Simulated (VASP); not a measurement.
Input of a VASP 6.6.1 run:

File POSCAR:

```
Mn
1.0
   -1.3424532292      1.3424532292      1.3424532292
    1.3424532292     -1.3424532292      1.3424532292
    1.3424532292      1.3424532292     -1.3424532292
Mn
1
Direct
    0.0000000000      0.0000000000      0.0000000000
```

File INCAR.step1:

```
PREC     = Accurate       # precision mode
ENCUT    = 520            # plane-wave cutoff, eV
ISMEAR   = -1             # smearing method
SIGMA    = 0.1            # smearing width, eV
LREAL    = False          # projectors in reciprocal space
LASPH    = True           # aspherical terms in the spheres
NELM     = 80             # most SCF steps
NBANDS   = 12             # bands
GGA      = PE             # functional
ALGO     = Normal         # electronic algorithm
EDIFF    = 1E-4           # SCF threshold, eV
LWAVE    = True           # write WAVECAR
LCHARG   = False          # write CHGCAR
```

INCAR.step2

```
PREC     = Accurate       # precision mode
ENCUT    = 520            # plane-wave cutoff, eV
EDIFF    = 1E-7           # SCF threshold, eV
ISMEAR   = -1             # smearing method
SIGMA    = 0.1            # smearing width, eV
LREAL    = False          # projectors in reciprocal space
LASPH    = True           # aspherical terms in the spheres
NELM     = 80             # most SCF steps
ALGO     = Normal         # electronic algorithm
ISIF     = 2              # what is computed and relaxed
LWAVE    = False          # write WAVECAR
LCHARG   = False          # write CHGCAR
METAGGA  = R2SCAN         # meta-GGA
LMIXTAU  = True         
NBANDS   = 12             # bands
ISTART   = 1
```

The input KPOINTS:

```
regular mesh
0
Gamma
  18 18 18
```

Potentials or basis: VASP PAW PBE potentials, release 64 (Mn_pv).

Command:

```bash
$ cat potpaw_PBE.64/Mn_pv/POTCAR > POTCAR
$ cp INCAR.step1 INCAR
$ mpirun -np 1 vasp_std > vasp.out
$ cp INCAR.step2 INCAR
$ mpirun -np 1 vasp_std > vasp.out
```

Task: Predict the pressure.

Result: 30.7 GPa.

Task: What does it give for the band gap on the k mesh?

Result: Zero (an odd number of electrons rules out a gap without spin polarisation).

Caveat: the cell stands under pressure; the PAW data sets were made with another functional, which shifts forces and pressure a little; the run has no spin polarisation. Spin polarisation is off, so any magnetic state and its effect on volume and gap are missing.

Time and hardware: the r2SCAN single point behind this needed 2.5 min of wall time on one MPI rank of Intel Xeon 8259CL. The host was shared, so the time is rough.
